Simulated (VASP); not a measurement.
# SiC (F-43m) in VASP: single point with PBE

Aim: the single point of SiC with PBE.

All numbers are computed with VASP 6.6.1; they aren't measurements. Logs are shortened: lines on timing, memory, paths and dates and some standing lists are left out, and cuts for length are marked.

### Step 1. The cell of the first run

The structure is cubic, space group F-43m (No. 216). The conventional cell has a = 4.354 Å, b = 4.354 Å, c = 4.354 Å, α = 90.00°, β = 90.00°, γ = 90.00°. Si (site symmetry -43m) has 4 C at 1.89 Å within 2.5 Å. Within 2.5 Å of C (site symmetry -43m) lie 4 Si at 1.89 Å.

### Step 2. Single point, PBE, non-collinear spin, zero start, spin-orbit coupling

The input, INCAR:

```
SYSTEM = SiC
ALGO = Normal
EDIFF = 1E-6
ENCUT = 600
GGA = PE
GGA_COMPAT = .FALSE.
ISIF = 2
ISMEAR = 0
LASPH = .TRUE.
LCHARG = .TRUE.
LNONCOLLINEAR = .TRUE.
LORBIT = 11
LORBMOM = .TRUE.
LREAL = .FALSE.
LSORBIT = .TRUE.
LVHAR = .TRUE.
LWAVE = .FALSE.
MAGMOM = 0 0 0 0 0 0
NBANDS = 20
NELM = 200
PREC = Accurate
SIGMA = 0.01
```

The input, KPOINTS:

```
k-points
0
G
  9 9 9
  0 0 0
```

The input, POSCAR:

```
SiC
1.0
    0.0000000000      2.1769970000      2.1769970000
    2.1769970000      0.0000000000      2.1769970000
    2.1769970000      2.1769970000      0.0000000000
Si C
1 1
Direct
    0.2500000000      0.2500000000      0.2500000000
    0.0000000000      0.0000000000      0.0000000000
```

Potentials or basis: VASP PAW PBE potentials, release 64 (Si, C).

Launch:

```bash
$ cat potpaw_PBE.64/Si/POTCAR potpaw_PBE.64/C/POTCAR > POTCAR
$ mpirun -np 1 vasp_ncl > vasp.out
```

OUTCAR:

```text
SYSTEM = SiC
   EDIFF = 1E-6
   ENCUT = 600
   GGA = PE
   ISIF = 2
   ISMEAR = 0
   LASPH = .TRUE.
   LNONCOLLINEAR = .TRUE.
   LORBIT = 11
   LREAL = .FALSE.
   LSORBIT = .TRUE.
   NELM = 200
   PREC = Accurate

 ion  position               nearest neighbor table
   1  0.250  0.250  0.250-   2 1.89   2 1.89   2 1.89   2 1.89
   2  0.000  0.000  0.000-   1 1.89   1 1.89   1 1.89   1 1.89

  LATTYP: Found a face centered cubic cell.
 ALAT       =     4.3539940000

  Lattice vectors:

 A1 = (   0.0000000000,   2.1769970000,   2.1769970000)
 A2 = (   2.1769970000,   0.0000000000,   2.1769970000)
 A3 = (   2.1769970000,   2.1769970000,   0.0000000000)

Analysis of symmetry for initial positions (statically):
=====================================================================
 Subroutine PRICEL returns:
 Original cell was already a primitive cell.

 Routine SETGRP: Setting up the symmetry group for a
 face centered cubic supercell.

 Subroutine GETGRP returns: Found 24 space group operations
 (whereof 24 operations were pure point group operations)
 out of a pool of 48 trial point group operations.

The static configuration has the point symmetry T_d .

Analysis of symmetry for dynamics (positions and initial velocities):
=====================================================================
 Subroutine PRICEL returns:
 Original cell was already a primitive cell.

 Routine SETGRP: Setting up the symmetry group for a
 face centered cubic supercell.

 Subroutine GETGRP returns: Found 24 space group operations
 (whereof 24 operations were pure point group operations)
 out of a pool of 48 trial point group operations.

The dynamic configuration has the point symmetry T_d .

Analysis of structural, dynamic, and magnetic symmetry:
=====================================================================
 Subroutine PRICEL returns:
 Original cell was already a primitive cell.

 Routine SETGRP: Setting up the symmetry group for a
 face centered cubic supercell.

 Subroutine GETGRP returns: Found 24 space group operations
 (whereof 24 operations were pure point group operations)
 out of a pool of 48 trial point group operations.

The overall configuration has the point symmetry T_d .

 Subroutine INISYM returns: Found 24 space group operations
 (whereof 24 operations are pure point group operations),
 and found     1 'primitive' translations

----------------------------------------------------------------------------------------

[... 728 lines left out ...]
      1.08850      1.08850      1.08850        -0.000000     -0.000000     -0.000000
      0.00000      0.00000      0.00000         0.000000      0.000000      0.000000
 -----------------------------------------------------------------------------------
    total drift:                                0.000000      0.000000      0.000000

  FREE ENERGIE OF THE ION-ELECTRON SYSTEM (eV)
  ---------------------------------------------------
  free  energy   TOTEN  =       -15.0577517337 eV

  energy  without entropy=      -15.0577517337  energy(sigma->0) =      -15.05775173

 orbital moment (x)

 # of ion     p       tot
 --------------------------------
  1        -0.000  -0.000
  2        -0.000  -0.000
 --------------------------------
           -0.000  -0.000

 orbital moment (y)

 # of ion     p       tot
 --------------------------------
  1        -0.000  -0.000
  2         0.000   0.000
 --------------------------------
            0.000   0.000

 orbital moment (z)

 # of ion     p       tot
 --------------------------------
  1         0.000   0.000
  2         0.000   0.000
 --------------------------------
            0.000   0.000

 Spin-Orbit-Coupling matrix elements

 Ion:    1  E_soc:     -0.0002732
 l=   1
     0.0000000    -0.0000455    -0.0000455
    -0.0000455     0.0000000    -0.0000455
    -0.0000455    -0.0000455     0.0000000
 l=   2
     0.0000000     0.0000000     0.0000000     0.0000000     0.0000000
     0.0000000     0.0000000     0.0000000     0.0000000     0.0000000
     0.0000000     0.0000000     0.0000000     0.0000000     0.0000000
     0.0000000     0.0000000     0.0000000     0.0000000     0.0000000
     0.0000000     0.0000000     0.0000000     0.0000000     0.0000000
 l=   3
     0.0000000     0.0000000     0.0000000     0.0000000     0.0000000     0.0000000     0.0000000
     0.0000000     0.0000000     0.0000000     0.0000000     0.0000000     0.0000000     0.0000000
     0.0000000     0.0000000     0.0000000     0.0000000     0.0000000     0.0000000     0.0000000
     0.0000000     0.0000000     0.0000000     0.0000000     0.0000000     0.0000000     0.0000000
     0.0000000     0.0000000     0.0000000     0.0000000     0.0000000     0.0000000     0.0000000
     0.0000000     0.0000000     0.0000000     0.0000000     0.0000000     0.0000000     0.0000000
     0.0000000     0.0000000     0.0000000     0.0000000     0.0000000     0.0000000     0.0000000

 Ion:    2  E_soc:     -0.0000178
 l=   1
     0.0000000    -0.0000030    -0.0000030
    -0.0000030     0.0000000    -0.0000030
    -0.0000030    -0.0000030     0.0000000
 l=   2
     0.0000000     0.0000000     0.0000000     0.0000000     0.0000000
     0.0000000     0.0000000     0.0000000     0.0000000     0.0000000
     0.0000000     0.0000000     0.0000000     0.0000000     0.0000000
     0.0000000     0.0000000     0.0000000     0.0000000     0.0000000
     0.0000000     0.0000000     0.0000000     0.0000000     0.0000000
 l=   3
     0.0000000     0.0000000     0.0000000     0.0000000     0.0000000     0.0000000     0.0000000
     0.0000000     0.0000000     0.0000000     0.0000000     0.0000000     0.0000000     0.0000000
     0.0000000     0.0000000     0.0000000     0.0000000     0.0000000     0.0000000     0.0000000
     0.0000000     0.0000000     0.0000000     0.0000000     0.0000000     0.0000000     0.0000000
     0.0000000     0.0000000     0.0000000     0.0000000     0.0000000     0.0000000     0.0000000
     0.0000000     0.0000000     0.0000000     0.0000000     0.0000000     0.0000000     0.0000000
     0.0000000     0.0000000     0.0000000     0.0000000     0.0000000     0.0000000     0.0000000

 total charge

# of ion       s       p       d       tot
------------------------------------------
    1        0.708   0.974   0.000   1.682
    2        0.836   1.712   0.000   2.548
--------------------------------------------------
tot          1.544   2.686   0.000   4.230

 magnetization (x)

# of ion       s       p       d       tot
------------------------------------------
    1       -0.000   0.000   0.000  -0.000
    2        0.000   0.000   0.000   0.000
--------------------------------------------------
tot          0.000   0.000   0.000   0.000

 magnetization (y)

# of ion       s       p       d       tot
------------------------------------------
    1        0.000   0.000   0.000   0.000
    2        0.000   0.000   0.000   0.000
--------------------------------------------------
tot          0.000   0.000   0.000   0.000

 magnetization (z)

# of ion       s       p       d       tot
------------------------------------------
    1       -0.000   0.000   0.000   0.000
    2        0.000  -0.000   0.000  -0.000
--------------------------------------------------
tot         -0.000  -0.000   0.000  -0.000
```

OSZICAR:

```text
N       E                     dE             d eps       ncg     rms          rms(c)
DAV:   1     0.115779441614E+02    0.11578E+02   -0.37576E+03  2200   0.809E+02
DAV:   2    -0.156746062489E+02   -0.27253E+02   -0.24978E+02  2984   0.145E+02
DAV:   3    -0.169119979108E+02   -0.12374E+01   -0.12253E+01  2712   0.245E+01
DAV:   4    -0.169198339825E+02   -0.78361E-02   -0.78338E-02  2552   0.238E+00
DAV:   5    -0.169198843511E+02   -0.50369E-04   -0.50368E-04  2512   0.190E-01    0.883E+00
DAV:   6    -0.151007583363E+02    0.18191E+01   -0.22588E+00  2340   0.126E+01    0.391E+00
DAV:   7    -0.150664914641E+02    0.34267E-01   -0.47982E-01  2636   0.511E+00    0.179E+00
DAV:   8    -0.150585998713E+02    0.78916E-02   -0.21566E-02  2328   0.121E+00    0.249E-01
DAV:   9    -0.150576014446E+02    0.99843E-03   -0.26192E-03  2672   0.437E-01    0.997E-02
DAV:  10    -0.150577359567E+02   -0.13451E-03   -0.58620E-04  2516   0.166E-01    0.662E-02
DAV:  11    -0.150577513383E+02   -0.15382E-04   -0.14583E-05  2488   0.340E-02    0.258E-02
DAV:  12    -0.150577514664E+02   -0.12805E-06   -0.14850E-05  2536   0.329E-02    0.609E-03
DAV:  13    -0.150577517337E+02   -0.26735E-06   -0.13307E-06  2252   0.889E-03
   1 F= -.15057752E+02 E0= -.15057752E+02  d E =-.387639E-32  mag=     0.0000    -0.0000    -0.0000
```

Run time: 62 s. Hardware: 1 thread of Intel Xeon (Emerald Rapids), shared host; peak memory 0.25 GiB.

What came out:

- Free energy: -15.0578 eV
- Pressure: 3.7 GPa
- Net moment: 0.00 μB per cell
- Valence electrons inside the program's atomic spheres: Si 1.68; C 2.55

Moments on the atoms (μB; x, y, z):
```
Si  0.00 0.00 0.00
C   0.00 0.00 0.00
```

Caveat: the cell stands under pressure.
